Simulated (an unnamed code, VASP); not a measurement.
Zr3Ti in VASP and in the unnamed code

File INCAR:

```
PREC = Accurate
ENCUT = 600
EDIFF = 1E-6
ISMEAR = 0
SIGMA = 0.1
LREAL = False
LASPH = True
NELM = 100
ALGO = Fast
ISIF = 3
LWAVE = False
LCHARG = False
GGA = PE
IBRION = 2
NSW = 90
EDIFFG = -0.04
```

File KPOINTS:

```
Automatic mesh
0
Gamma
  4 4 4
```

File POSCAR:

```
Zr3Ti
1.0
    3.9543180792      0.0000000000      0.0000000000
    0.0000000000      3.9543180792      0.0000000000
    0.0000000000      0.0000000000      3.9543180792
Zr Ti
3 1
Direct
    0.0000000000      0.5000000000      0.5000000000
    0.5000000000      0.0000000000      0.5000000000
    0.5000000000      0.5000000000      0.0000000000
    0.0000000000      0.0000000000      0.0000000000
```

Input for the unnamed code:

```yaml
crystal:
  lattice:
    - [3.9543180792, 0.0, 0.0]
    - [0.0, 3.9543180792, 0.0]
    - [0.0, 0.0, 3.9543180792]
  atoms:
    - { symbol: Zr, position: [0.0, 0.5, 0.5] }
    - { symbol: Zr, position: [0.5, 0.0, 0.5] }
    - { symbol: Zr, position: [0.5, 0.5, 0.0] }
    - { symbol: Ti, position: [0.0, 0.0, 0.0] }
basis:
  ecutwfc: 420
kpoints:
  mp_grid: { grid: [4, 4, 4] }
hamiltonian:
  xc: pbe
scf:
  occupations: { method: gaussian, width: 0.1 }
  lower_state_search: "off"
output:
  forces: true
  stress: true
  eigenvalues: true
relax:
  adjacent_minimum: "off"
  f_tol: 0.04
  max_steps: 70
  cell: { stress_tol: 0.4 }
```

Alike in both runs: task relaxation of cell and atoms; functional PBE; k mesh 4 × 4 × 4; occupations gaussian, width 0.1 eV; no spin polarisation.

|  | VASP | unnamed code |
| --- | --- | --- |
| version | VASP 6.6.1 | unnamed code |
| potentials or method | VASP PAW PBE potentials, release 64 (Zr_sv, Ti_sv), cutoff 600 eV | scalar-relativistic, plane waves, PAW |
| valence electrons in the cell | 48 | 48 |

```tsv
	VASP	unnamed code	unnamed code less VASP
gap on the k mesh at the Fermi level, each at its own relaxed structure (eV)	none	none	-
relaxed volume (Å³/atom)	21.77	21.78	+0.010
relaxed length of the cell vector where the two differ most in proportion (Å)	4.432	4.433	+0.0007
```

A gap of «none» marks a metal or a gap that the smearing closes.

The k mesh is coarse, so the values compare programs but aren't converged. Noted on VASP's run: the volume moved by over 15 %; too few bands were computed for a metal, which touches its energy and stress.

How long it took:

|  | VASP | unnamed code |
| --- | --- | --- |
| wall time | not given | 15 s |
| run on | 1 core | 1 thread |
| processor | virtual AMD Turin | Intel Xeon Platinum 8488C (Sapphire Rapids) |
| launch command | `mpirun -np 1 vasp_std > vasp.out` | `dft run input.yaml --threads 1 --pin off --max-ram 2560MiB --backend cpu --events-out ev --progress --plain --runs-dir out` |

Each run was timed once on a host shared with other jobs, which can slow it. The unnamed code's time covers its whole relaxation, of 8 steps. The unnamed code was a development build.
